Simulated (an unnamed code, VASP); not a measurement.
**One calculation of K2F, two programs**

```
K F
1.0
     0.00000    4.36534    4.36534
     4.36534    0.00000    4.36534
     4.36534    4.36534    0.00000
K F
4 2
Direct
  0.62500 0.62500 0.62500
  0.12500 0.62500 0.62500
  0.62500 0.12500 0.62500
  0.62500 0.62500 0.12500
  0.00000 0.00000 0.00000
  0.25000 0.25000 0.25000
```

Change from the starting cell: species swapped into the TmCo2 type (Fd-3m, No. 227).

Alike in both runs: task single point; functional PBE; k mesh 4 × 4 × 4; occupations gaussian, width 0.1 eV; collinear spin.

|  | VASP | unnamed code |
| --- | --- | --- |
| version | VASP 6.6.1 | unnamed code |
| potentials or method | VASP PAW PBE potentials, release 64 (K_sv, F) | scalar-relativistic, plane waves, PAW |
| plane-wave cutoff (eV) | 520 | 420 |
| valence electrons in the cell | 50 | 50 |

```csv
,VASP,unnamed code,unnamed code less VASP
gap on the k mesh at the Fermi level (eV),none,none,-
pressure (GPa),5.3,5.3,+0.02
net moment per atom (μB),0.00,0.00,0.000
```

A gap of «none» marks a metal or a gap that the smearing closes. The unnamed code's warnings: seeded moment not kept.

Cost of the runs:

- unnamed code: 10 s of wall time on 1 thread of an Arm Neoverse V1, started by `dft run input.yaml --threads 1 --pin off --max-ram 2048MiB --backend cpu --events-out ev --progress --plain --runs-dir out`.

Each time is that of a single run on a host shared with other jobs, which can slow it. A time includes anything else that the run computed. The unnamed code was a development build.
